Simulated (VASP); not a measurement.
The system is AlN (a cell with a defect).

```
Al N
1.0
     8.75544    0.00000    0.00000
     0.00000    8.75544    0.00000
     0.00000    0.00000    8.75544
Al N
31 31
Direct
  0.99648 0.99626 0.99662
  0.99967 0.99925 0.50095
  0.99970 0.50092 0.99975
  0.99902 0.50001 0.50027
  0.50065 0.99924 0.99975
  0.50009 0.99909 0.50029
  0.50011 0.50003 0.99926
  0.25408 0.25396 0.99428
  0.24974 0.24929 0.49974
  0.24931 0.74859 0.00050
  0.25150 0.74840 0.50173
  0.74891 0.24938 0.00014
  0.74833 0.25055 0.50123
  0.74955 0.74917 0.99835
  0.74856 0.74908 0.49989
  0.25399 0.99373 0.25413
  0.24916 0.00027 0.74929
  0.25045 0.49969 0.25054
  0.25155 0.50110 0.74815
  0.74915 0.00017 0.24943
  0.74956 0.99789 0.74963
  0.74798 0.50093 0.25140
  0.74820 0.50013 0.74860
  0.99434 0.25390 0.25420
  0.99992 0.24944 0.74889
  0.00017 0.74849 0.24960
  0.99824 0.74915 0.74964
  0.49944 0.24899 0.24949
  0.50125 0.25052 0.74872
  0.50157 0.74855 0.25143
  0.49944 0.74925 0.74910
  0.12328 0.12340 0.62499
  0.12388 0.62435 0.12412
  0.12382 0.62529 0.62554
  0.62498 0.12311 0.12325
  0.62558 0.12330 0.62575
  0.62542 0.62536 0.12386
  0.63763 0.63945 0.63843
  0.37341 0.37324 0.12450
  0.36093 0.35998 0.63841
  0.37400 0.87635 0.12306
  0.37385 0.87629 0.62582
  0.87662 0.37397 0.12296
  0.87541 0.37412 0.62541
  0.87607 0.87559 0.12507
  0.87645 0.87606 0.62504
  0.37322 0.12390 0.37337
  0.37409 0.12255 0.87701
  0.36207 0.63840 0.36200
  0.37402 0.62533 0.87599
  0.87688 0.12251 0.37429
  0.87598 0.12478 0.87603
  0.87550 0.62521 0.37431
  0.87618 0.62455 0.87628
  0.12447 0.37333 0.37366
  0.12290 0.37393 0.87661
  0.12298 0.87623 0.37416
  0.12488 0.87563 0.87618
  0.63813 0.35945 0.36027
  0.62531 0.37402 0.87588
  0.62559 0.87624 0.37407
  0.62497 0.87620 0.87665
```

Base run:

```yaml
Program: VASP 6.6.1
Functional: r2SCAN
Potentials_or_basis: VASP PAW PBE potentials, release 64 (Al, N)
Cutoff: 580 eV
k_mesh: 1 × 1 × 1, shifted
Occupations: fermi-dirac, width 0.05 eV
Spin: no spin polarisation
```

Its results: pressure -0.3 GPa; largest force 0.156 eV/Å.

Question: The run is repeated on the same cell with these changes: functional from r2SCAN to PBEsol; cutoff from 580 eV to 520 eV. What comes out?

Answer: Pressure 1.0 GPa; largest force 0.101 eV/Å.

Caveats: the PAW data sets were made with another functional, which shifts forces and pressure a little.

Wall-clock times with 62 atoms in the input: PBEsol single point, 4.2 min; r2SCAN single point, 14 min. They ran on one MPI rank of AMD EPYC 9R45 (Zen 5). Launch command: `mpirun -np 1 vasp_std > vasp.out`. Each time covers all that its run computed. The hosts were shared, so the times are rough.
